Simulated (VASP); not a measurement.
Here is a VASP 6.6.1 calculation.

File INCAR:

```
ALGO     = Normal         # electronic algorithm
EDIFF    = 1E-8           # SCF threshold, eV
ENCUT    = 520            # plane-wave cutoff, eV
GGA      = PE             # functional
ISIF     = 2              # what is computed and relaxed
ISMEAR   = -1             # smearing method
LASPH    = True           # aspherical terms in the spheres
LCHARG   = False          # write CHGCAR
LEFG     = True         
LREAL    = False          # projectors in reciprocal space
LWAVE    = False          # write WAVECAR
NBANDS   = 15             # bands
NELM     = 100            # most SCF steps
PREC     = Accurate       # precision mode
SIGMA    = 0.05           # smearing width, eV
```

Contents of KPOINTS:

```
k-points
0
Gamma
  5 5 5
```

The input POSCAR:

```
BaTe
1.0
    0.0000000000      3.4100000000      3.4100000000
    3.4100000000      0.0000000000      3.4100000000
    3.4100000000      3.4100000000      0.0000000000
Ba Te
1 1
Direct
    0.0000000000      0.0000000000      0.0000000000
    0.5000000000      0.5000000000      0.5000000000
```

Potentials or basis: VASP PAW PBE potentials, release 64 (Ba_sv, Te).

The run is started by

```bash
$ cat potpaw_PBE.64/Ba_sv/POTCAR potpaw_PBE.64/Te/POTCAR > POTCAR
$ mpirun -np 1 vasp_std > vasp.out
```

(1) Estimate the pressure.

(2) Predict the band gap on the k mesh.

Answers

(1) 4.3 GPa.

(2) 1.43 eV (least direct gap 1.81 eV).

Caveat: the cell stands under pressure; spin-orbit coupling is left out, which moves the levels of the heavy elements; an odd mesh through Γ misses points on the zone boundary, where band edges can lie.

Run time: the VASP run behind this (2 atoms in its input) needed 8.8 s (wall time) on one MPI rank of AMD EPYC 9R45 (Zen 5). The host was shared with other jobs, which can slow a run.
